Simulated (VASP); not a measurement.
# PrHRh3 (R3m) in VASP: further runs

PrHRh3 is run at these levels: PBE; tasks: single point.

Program: VASP 6.6.1. These are calculated values, not measurements. Logs are shortened: lines on timing, memory, paths and dates and some standing lists are left out, and cuts for length are marked.

## (1) The cell of the first run

The typed cell holds 5 atoms: a = 4.004 Å, b = 4.004 Å, c = 4.004 Å, α = 90.00°, β = 90.00°, γ = 90.00°.

## (2) Single point, PBE (volume scaled by 0.88, then relaxed in part)

INCAR reads:

```
ALGO = Normal ; EDIFF = 1E-6
ENCUT = 520 ; GGA = PE
ISIF = 2 ; ISMEAR = 0
LASPH = True ; LCHARG = False
LREAL = False ; LWAVE = False
NBANDS = 38 ; NELM = 80
PREC = Accurate ; SIGMA = 0.1
```

KPOINTS reads:

```
k-points
0
Gamma
  6 6 6
```

POSCAR reads:

```
PrHRh3
1.0
    2.8315714796      1.6348085560      2.3119608166
   -2.8315714796      1.6348085560      2.3119608166
    0.0000000000     -3.2696171119      2.3119608166
Pr H Rh
1 1 3
Direct
    1.0106525397      1.0106525397      1.0106525397
    0.5110347511      0.5110347511      0.5110347511
    0.5106420972      0.0106943348      0.5106420972
    0.5106420972      0.5106420972      0.0106943348
    0.0106943348      0.5106420972      0.5106420972
```

Potentials or basis: VASP PAW PBE potentials, release 64 (Pr, H, Rh_pv).

Run with:

```console
> cat potpaw_PBE.64/Pr/POTCAR potpaw_PBE.64/H/POTCAR potpaw_PBE.64/Rh_pv/POTCAR > POTCAR
> mpirun -np 1 vasp_std > vasp.out
```

OUTCAR:

```text
EDIFF = 1E-6
   ENCUT = 520
   GGA = PE
   ISIF = 2
   ISMEAR = 0
   LASPH = True
   LREAL = False
   NELM = 80
   PREC = Accurate

 ion  position               nearest neighbor table
   1  0.011  0.011  0.011-   3 2.83   5 2.83   4 2.83   3 2.83   5 2.83   5 2.83   3 2.83   4 2.83
                             4 2.83   5 2.83   3 2.83   4 2.83
   2  0.511  0.511  0.511-   4 2.00   3 2.00   5 2.00   4 2.00   3 2.00   5 2.00
   3  0.511  0.011  0.511-   2 2.00   2 2.00   4 2.83   5 2.83   1 2.83   4 2.83   4 2.83   5 2.83
                             5 2.83   1 2.83   1 2.83   1 2.83   4 2.83   5 2.83
   4  0.511  0.511  0.011-   2 2.00   2 2.00   3 2.83   5 2.83   1 2.83   3 2.83   5 2.83   3 2.83
                             5 2.83   1 2.83   1 2.83   1 2.83   3 2.83   5 2.83
   5  0.011  0.511  0.511-   2 2.00   2 2.00   4 2.83   3 2.83   1 2.83   4 2.83   4 2.83   3 2.83
                             3 2.83   1 2.83   1 2.83   1 2.83   4 2.83   3 2.83

  LATTYP: Found a simple cubic cell.
 ALAT       =     4.0044423927

  Lattice vectors:

 A1 = (   2.8315714796,   1.6348085560,   2.3119608166)
 A2 = (  -2.8315714796,   1.6348085560,   2.3119608166)
 A3 = (   0.0000000000,  -3.2696171119,   2.3119608166)

Analysis of symmetry for initial positions (statically):
=====================================================================
 Subroutine PRICEL returns:
 Original cell was already a primitive cell.

 Routine SETGRP: Setting up the symmetry group for a
 simple cubic supercell.

 Subroutine GETGRP returns: Found  6 space group operations
 (whereof  6 operations were pure point group operations)
 out of a pool of 48 trial point group operations.

The static configuration has the point symmetry C_3v.

Analysis of symmetry for dynamics (positions and initial velocities):
=====================================================================
 Subroutine PRICEL returns:
 Original cell was already a primitive cell.

 Routine SETGRP: Setting up the symmetry group for a
 simple cubic supercell.

 Subroutine GETGRP returns: Found  6 space group operations
 (whereof  6 operations were pure point group operations)
 out of a pool of 48 trial point group operations.

The dynamic configuration has the point symmetry C_3v.

 Subroutine INISYM returns: Found  6 space group operations
 (whereof  6 operations are pure point group operations),
 and found     1 'primitive' translations

----------------------------------------------------------------------------------------

[... 97 lines left out ...]
   NELM   =     80;   NELMIN=  2; NELMDL= -5     # of ELM steps
   EDIFF  = 0.1E-05   stopping-criterion for ELM
   LREAL  =      F    real-space projection
   EDIFFG = 0.1E-04   stopping-criterion for IOM
   NSW    =      0    number of steps for IOM
   IBRION =     -1    ionic relax: 0-MD 1-quasi-New 2-CG
   NFREE  =      0    steps in history (QN), initial steepest desc. (CG)
   ISIF   =      2    stress and relaxation
   ISYM   =      2    0-nonsym 1-usesym 2-fastsym
   POTIM  = 0.5000    time-step for ionic-motion
   TEBEG  =    0.0;   TEEND  =   0.0 temperature during run
   PSTRESS=    0.0 pullay stress
   NELECT =      59.0000    total number of electrons
   NUPDOWN=      -1.0000    fix difference up-down
   EMIN   =  10.00;   EMAX   =-10.00  energy-range for DOS
   EFERMI =   0.00;   METHOD = LEGACY
   ISMEAR =     0;   SIGMA  =   0.10  broadening in eV -4-tet -1-fermi 0-gaus
   EFERMI_NEDOS =   21; number of points for ismear=-14 and -15
   IALGO  =     38    algorithm
   IMIX   =      4    mixing-type and parameters
     AMIX     =   0.40;   BMIX     =  1.00
     AMIX_MAG =   1.60;   BMIX_MAG =  1.00
  volume/ion in A,a.u.               =      12.84        86.67
  Fermi-wavevector in a.u.,A,eV,Ry     =   1.591537  3.007569 34.463429  2.532991
  Thomas-Fermi vector in A             =   2.690062
   LORBIT       =      0    0 simple, 1 ext, 2 COOP (PROOUT), +10 PAW based schemes
   GGA     = PE    functional components
   LHFCALC =     F    Hartree Fock is set to
   AEXX    =    0.0000 exact exchange contribution
   IVDW    =     0    specifies the selected vdW correction
   LEPSILON=     F    determine dielectric tensor
   LRPA    =     F    only Hartree local field effects (RPA)
 non-spin polarized calculation
 Gauss-broadening in eV      SIGMA  =   0.10
  energy-cutoff  :      520.00
  volume of cell :       64.21
 maximum number of plane-waves:      1755
 NGX is ok and might be reduce to    30
   NGX = 15   NGY = 15   NGZ = 15

 number of electron      59.0000018 magnetization

 Free energy of the ion-electron system (eV)
  ---------------------------------------------------
  ext. energy  EPLUGINS =         0.00000000
  ---------------------------------------------------
  free energy    TOTEN  =       -32.68324023 eV

  energy without entropy =      -32.63013830  energy(sigma->0) =      -32.65668926

 E-fermi :  11.1976     XC(G=0): -13.4514

 val. band max:       11.1852424158   @ k =   0.5000   0.5000   0.5000
 cond. band min:      11.2041976604   @ k =   0.5000   0.1667   0.0000
 fundamental gap:      0.0189552446
 Fermi energy:        11.1975946992

 k-point     1 :       0.0000    0.0000    0.0000
  band No.  band energies     occupation
      1     -35.3099      2.00000
      2     -35.3099      2.00000
      3     -35.3099      2.00000
      4     -35.0914      2.00000
      5     -35.0914      2.00000
      6     -35.0914      2.00000
[... 973 lines left out ...]
     37      11.7611      0.00000
     38      14.1501      0.00000

 [... further k-points ...]
[... 5 lines left out ...]
  --------------------------------------------------------------------------------------
  -------------------------------------------------------------------------------------
  Total        5.0293575      5.0293575      5.0294987      0.0000000      0.0000000      0.0000000
  in kB      125.4864810    125.4864810    125.4900030      0.0000000      0.0000000      0.0000000
  external PRESSURE =     125.4876550 kB  Pullay stress =       0.0000000 kB

 VOLUME and BASIS-vectors are now :
 -----------------------------------------------------------------------------
  energy-cutoff  :      520.00
  volume of cell :       64.21
      direct lattice vectors                 reciprocal lattice vectors
     2.831571480  1.634808556  2.311960817     0.176580391  0.101948736  0.144177761
    -2.831571480  1.634808556  2.311960817    -0.176580391  0.101948736  0.144177761
     0.000000000 -3.269617112  2.311960817     0.000000000 -0.203897473  0.144177761

 POSITION                                       TOTAL-FORCE (eV/Angst)
 -----------------------------------------------------------------------------------
      0.00000      0.00000      0.07388         0.000000      0.000000      0.001140
      0.00000      0.00000      3.54448         0.000000     -0.000000     -0.001000
      1.41564     -0.81732      2.38589         0.000370     -0.000213     -0.000047
      0.00000      1.63464      2.38589         0.000000      0.000427     -0.000047
     -1.41564     -0.81732      2.38589        -0.000370     -0.000213     -0.000047
 -----------------------------------------------------------------------------------
    total drift:                               -0.000000      0.000013     -0.000430

  FREE ENERGIE OF THE ION-ELECTRON SYSTEM (eV)
  ---------------------------------------------------
  free  energy   TOTEN  =       -32.6832402283 eV

  energy  without entropy=      -32.6301383014  energy(sigma->0) =      -32.65668926
```

It took 76 s on 1 thread of Intel Xeon 6975P-C (Granite Rapids), shared host; peak memory 0.22 GiB.

Results:

- Free energy: -32.6832 eV
- Pressure: 12.5 GPa

Caveat: spin-orbit coupling is left out, which moves the levels of the heavy elements; without U or exact exchange the f levels are misplaced, which can close gaps and shift moments and volumes. Spin polarisation is off, so any magnetic state and its effect on volume and gap are missing.

## (3) Single point, PBE (volume scaled by 0.91, then relaxed in part)

INCAR reads:

```
  ALGO = Normal
  EDIFF = 1E-6
  ENCUT = 520
  GGA = PE
  ISIF = 2
  ISMEAR = 0
  LASPH = T
  LCHARG = T
  LELF = T
  LREAL = F
  LVHAR = T
  LWAVE = F
  NBANDS = 38
  NELM = 60
  PREC = Accurate
  SIGMA = 0.1
```

KPOINTS is that of step 2.

Changes to POSCAR since step 2:

```diff
@@ -2,5 +2,5 @@
 1.0
-    2.8315714796      1.6348085560      2.3119608166
-   -2.8315714796      1.6348085560      2.3119608166
-    0.0000000000     -3.2696171119      2.3119608166
+    2.8633895526      1.6531787290      2.3379400789
+   -2.8633895526      1.6531787290      2.3379400789
+    0.0000000000     -3.3063574580      2.3379400789
 Pr H Rh
```

Potentials or basis: VASP PAW PBE potentials, release 64 (Pr, H, Rh_pv).

Run with:

```console
> cat potpaw_PBE.64/Pr/POTCAR potpaw_PBE.64/H/POTCAR potpaw_PBE.64/Rh_pv/POTCAR > POTCAR
> mpirun -np 1 vasp_std > vasp.out
```

Run time: 65 s. Hardware: 1 thread of Intel Xeon 6975P-C (Granite Rapids), shared host; peak memory 0.23 GiB.

The run converged. Its results:

| Item | Value |
| --- | --- |
| Free energy | -32.8022 eV |
| Pressure | 5.0 GPa |

Levels at points of the mesh, in eV from the Fermi level:
| k point | band 26 | band 27 | band 28 | band 29 | band 30 | band 31 | band 32 | band 33 |
| --- | --- | --- | --- | --- | --- | --- | --- | --- |
| (0.00, 0.00, 0.00) | -0.05 | -0.05 | -0.05 | 0.01 | 0.01 | 0.01 | 0.04 | 0.16 |
| (0.50, 0.00, 0.00) | -1.58 | -1.58 | -1.16 | -0.64 | 0.23 | 0.26 | 0.26 | 0.43 |
| (0.50, 0.50, 0.00) | -1.78 | -1.78 | -1.76 | -1.10 | -0.75 | 0.15 | 0.15 | 0.26 |
| (0.50, 0.50, 0.50) | -1.75 | 0.00 | 0.00 | 0.00 | 0.04 | 0.05 | 0.05 | 0.05 |

Caveat: spin-orbit coupling is left out, which moves the levels of the heavy elements; without U or exact exchange the f levels are misplaced, which can close gaps and shift moments and volumes.

## (4) Single point, PBE (volume scaled by 0.94, then relaxed in part)

INCAR reads:

```
SYSTEM = PrHRh3
PREC = Accurate
ENCUT = 520
EDIFF = 1E-7
ISMEAR = 0
SIGMA = 0.1
LREAL = .FALSE.
LASPH = .TRUE.
NELM = 60
ALGO = Normal
ISIF = 2
LWAVE = .FALSE.
LCHARG = .FALSE.
GGA = PE
NBANDS = 38
```

KPOINTS reads:

```
Automatic mesh
0
G
  6 6 6
  0 0 0
```

POSCAR reads:

```
PrHRh3
1.0
    2.8944322374      1.6711012314      2.3634909096
   -2.8944322374      1.6711012314      2.3634909096
    0.0000000000     -3.3422024628      2.3634909096
Pr H Rh
1 1 3
Direct
    1.0107777174      1.0107777174      1.0107777174
    0.5110120009      0.5110120009      0.5110120009
    0.5106327075      0.0106106866      0.5106327075
    0.5106327075      0.5106327075      0.0106106866
    0.0106106866      0.5106327075      0.5106327075
```

Potentials or basis: VASP PAW PBE potentials, release 64 (Pr, H, Rh_pv).

Run with:

```console
> cat potpaw_PBE.64/Pr/POTCAR potpaw_PBE.64/H/POTCAR potpaw_PBE.64/Rh_pv/POTCAR > POTCAR
> mpirun -np 1 vasp_std > vasp.out
```

OUTCAR:

```text
SYSTEM = PrHRh3
   PREC = Accurate
   ENCUT = 520
   EDIFF = 1E-7
   ISMEAR = 0
   LREAL = .FALSE.
   LASPH = .TRUE.
   NELM = 60
   ISIF = 2
   GGA = PE

 ion  position               nearest neighbor table
   1  0.011  0.011  0.011-   4 2.89   3 2.89   5 2.89   5 2.89   3 2.89   3 2.89   5 2.89   4 2.89
                             4 2.89   4 2.90   3 2.90   5 2.90
   2  0.511  0.511  0.511-   4 2.05   3 2.05   5 2.05   4 2.05   3 2.05   5 2.05
   3  0.511  0.011  0.511-   2 2.05   2 2.05   1 2.89   4 2.89   5 2.89   1 2.89   1 2.89   4 2.89
[... 1194 lines left out ...]
  -------------------------------------------------------------------------------------
  Total       -0.3860339     -0.3860339     -0.3901287      0.0000000     -0.0000000      0.0000000
  in kB       -9.0170541     -9.0170541     -9.1127008      0.0000000     -0.0000000      0.0000000
  external PRESSURE =      -9.0489363 kB  Pullay stress =       0.0000000 kB

 VOLUME and BASIS-vectors are now :
 -----------------------------------------------------------------------------
  energy-cutoff  :      520.00
  volume of cell :       68.59
      direct lattice vectors                 reciprocal lattice vectors
     2.894432237  1.671101231  2.363490910     0.172745450  0.099734632  0.141034320
    -2.894432237  1.671101231  2.363490910    -0.172745450  0.099734632  0.141034320
     0.000000000 -3.342202463  2.363490910     0.000000000 -0.199469264  0.141034320

 POSITION                                       TOTAL-FORCE (eV/Angst)
 -----------------------------------------------------------------------------------
      0.00000      0.00000      0.07642         0.000000      0.000000     -0.005593
      0.00000      0.00000      3.62332         0.000000     -0.000000      0.000062
      1.44728     -0.83559      2.43883        -0.000617      0.000356      0.001844
      0.00000      1.67117      2.43883         0.000000     -0.000712      0.001844
     -1.44728     -0.83559      2.43883         0.000617      0.000356      0.001844
 -----------------------------------------------------------------------------------
    total drift:                                0.000000      0.000014      0.001358

  FREE ENERGIE OF THE ION-ELECTRON SYSTEM (eV)
  ---------------------------------------------------
  free  energy   TOTEN  =       -32.8310662520 eV

  energy  without entropy=      -32.7720044697  energy(sigma->0) =      -32.80153536
```

OSZICAR:

```text
N       E                     dE             d eps       ncg     rms          rms(c)
DAV:   1     0.619528198300E+03    0.61953E+03   -0.32776E+04  3678   0.324E+03
DAV:   2     0.129045154854E+02   -0.60662E+03   -0.57468E+03  3684   0.634E+02
DAV:   3    -0.366185770147E+02   -0.49523E+02   -0.45432E+02  4004   0.169E+02
[... 17 lines left out ...]
DAV:  21    -0.328311100168E+02    0.20004E-03   -0.99873E-05  3068   0.141E-01    0.157E-01
DAV:  22    -0.328310666476E+02    0.43369E-04   -0.87322E-05  3346   0.119E-01    0.313E-02
DAV:  23    -0.328310672250E+02   -0.57740E-06   -0.56840E-06  3316   0.368E-02    0.227E-02
DAV:  24    -0.328310661714E+02    0.10536E-05   -0.13955E-06  2616   0.184E-02    0.822E-03
DAV:  25    -0.328310662804E+02   -0.10899E-06   -0.99111E-08  1584   0.401E-03    0.806E-03
DAV:  26    -0.328310662520E+02    0.28414E-07   -0.23776E-07  1904   0.961E-03
   1 F= -.32831066E+02 E0= -.32801535E+02  d E =-.590618E-01
```

Wall time 67 s (1 thread of Intel Xeon 6975P-C (Granite Rapids), shared host); peak memory 0.22 GiB.

What came out:

* Free energy: -32.8311 eV
* Pressure: -0.9 GPa
* Largest force: 0.006 eV/Å

Forces on the atoms (eV/Å):
```
Pr   0.000  0.000 -0.006
H    0.000  0.000  0.000
Rh  -0.001  0.000  0.002
Rh   0.000 -0.001  0.002
Rh   0.001  0.000  0.002
```

Caveat: spin-orbit coupling is left out, which moves the levels of the heavy elements; without U or exact exchange the f levels are misplaced, which can close gaps and shift moments and volumes. Spin polarisation is off, so any magnetic state and its effect on volume and gap are missing.

## (5) Summary

| cell | gap on the mesh (eV) | pressure (GPa) |
| --- | --- | --- |
| a = 4.004 Å, 5 atoms | none | 12.5 |
| a = 4.049 Å, 5 atoms | none | 5.0 |
| a = 4.093 Å, 5 atoms | none | -0.9 |

Alike in all rows: task single point; level PBE; potentials or basis VASP PAW PBE potentials, release 64 (Pr, H, Rh_pv); no spin polarisation; k mesh 6 × 6 × 6; cutoff (eV) 520; smearing gaussian 0.1 eV.

Caveats: spin-orbit coupling is left out, which moves the levels of the heavy elements; without U or exact exchange the f levels are misplaced, which can close gaps and shift moments and volumes.

Total energies depend on the potentials used, so only differences within one code and one set of settings carry meaning.
